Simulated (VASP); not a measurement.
**Cr: single point with r2SCAN**

Cr:

```
Cr
1.0
    -2.22063    2.22063    1.22450
     2.22063   -2.22063    1.22450
     2.22063    2.22063   -1.22450
Cr
2
Direct
  0.00000 0.00000 0.00000
  0.75000 0.25000 0.50000
```

```yaml
Program: VASP 6.6.1
Task: single point
Functional: r2SCAN
Potentials_or_basis: VASP PAW PBE potentials, release 64 (Cr_sv)
Cutoff: 770 eV
k_mesh: 8 × 8 × 8
Occupations: gaussian, width 0.1 eV
Spin: no spin polarisation
Dipole_correction: no
Further_INCAR_settings: ALGO = Normal; EDIFF = 1e-06; NBANDS = 21
```

The pressure is -0.5 GPa and the band gap on the k mesh is zero (bands 14 and 15 overlap by 1.58 eV).

Stress tensor (GPa, compression positive):
```
-0.52  0.00  0.00
 0.00 -0.52  0.00
 0.00  0.00 -0.60
```

Levels at points of the mesh, in eV from the Fermi level:
```csv
k point,band 11,band 12,band 13,band 14,band 15,band 16,band 17,band 18
"(0.00, 0.00, 0.00)",-3.19,-2.58,-1.92,1.12,1.12,1.17,1.17,2.87
"(0.50, 0.00, 0.00)",-2.76,-2.16,-0.25,-0.18,-0.10,1.40,2.10,2.13
"(0.50, 0.50, 0.00)",-2.47,-2.47,-1.34,-1.34,0.81,0.81,1.88,1.88
"(0.50, 0.50, 0.50)",-1.95,-1.95,-0.63,-0.63,0.80,0.80,1.42,1.42
```

Run time: 4.3 min on 1 thread of Intel(R) Xeon(R) Platinum 8259CL CPU @ 2.50GHz (Skylake/Cascade Lake) (shared host), peak memory 0.21 GiB.

Caveat: the k points lie up to 0.37 Å⁻¹ apart, too coarse for converged energies and pressures of a metal; the PAW data sets were made with another functional, which shifts forces and pressure a little; the run has no spin polarisation. Spin polarisation is off, so any magnetic state and its effect on volume and gap are missing.
